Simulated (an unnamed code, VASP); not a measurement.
## Two plane-wave programs on Zn3CdTe4

```
CELL_PARAMETERS angstrom
4.43807 0.00000 0.00000
0.00000 8.89850 0.00000
0.00000 0.00000 6.29377
ATOMIC_POSITIONS crystal
Zn 0.00000 0.75819 0.00030
Zn 0.50000 0.00000 0.50089
Zn 0.00000 0.24181 0.00030
Cd 0.50000 0.50000 0.50080
Te 0.50000 0.76198 0.75948
Te 0.00000 0.00000 0.25757
Te 0.50000 0.23802 0.75948
Te 0.00000 0.50000 0.22118
```

Alike in both runs: task relaxation of cell and atoms; functional PBE; k mesh 6 × 4 × 4; occupations gaussian, width 0.02 eV; no spin polarisation.

```csv
,VASP,unnamed code
version,VASP 6.6.1,unnamed code
potentials or method,"VASP PAW PBE potentials, release 64 (Zn, Cd, Te)","scalar-relativistic, plane waves, PAW"
plane-wave cutoff (eV),600,420
valence electrons in the cell,72,120
```

The unnamed code gave:

* gap on the k mesh at the Fermi level, each at its own relaxed structure (eV): 0.87
* relaxed volume (Å³/atom): 31.07
* relaxed length of the cell vector where the two differ most in proportion (Å): 6.294

Q: Which values does VASP return?

A: gap on the k mesh at the Fermi level, each at its own relaxed structure (eV): 0.86; relaxed volume (Å³/atom): 31.13; relaxed length of the cell vector where the two differ most in proportion (Å): 6.298.

VASP's potentials hold 72 valence electrons a cell and the unnamed code's 120, so a difference there can come from the potentials and not from the codes.

Neither program's run includes spin-orbit coupling.

Cost of the runs:

- unnamed code: 20 s of wall time on 4 threads of an Intel Xeon 6975P-C (Granite Rapids), started by `dft run input.yaml --threads 4 --pin off --max-ram 8192MiB --backend cpu --events-out ev --progress --plain --runs-dir out`.

Each run was timed once on a shared host, so it is rough. The unnamed code's time covers its whole relaxation, of 2 steps. The unnamed code was a development build.
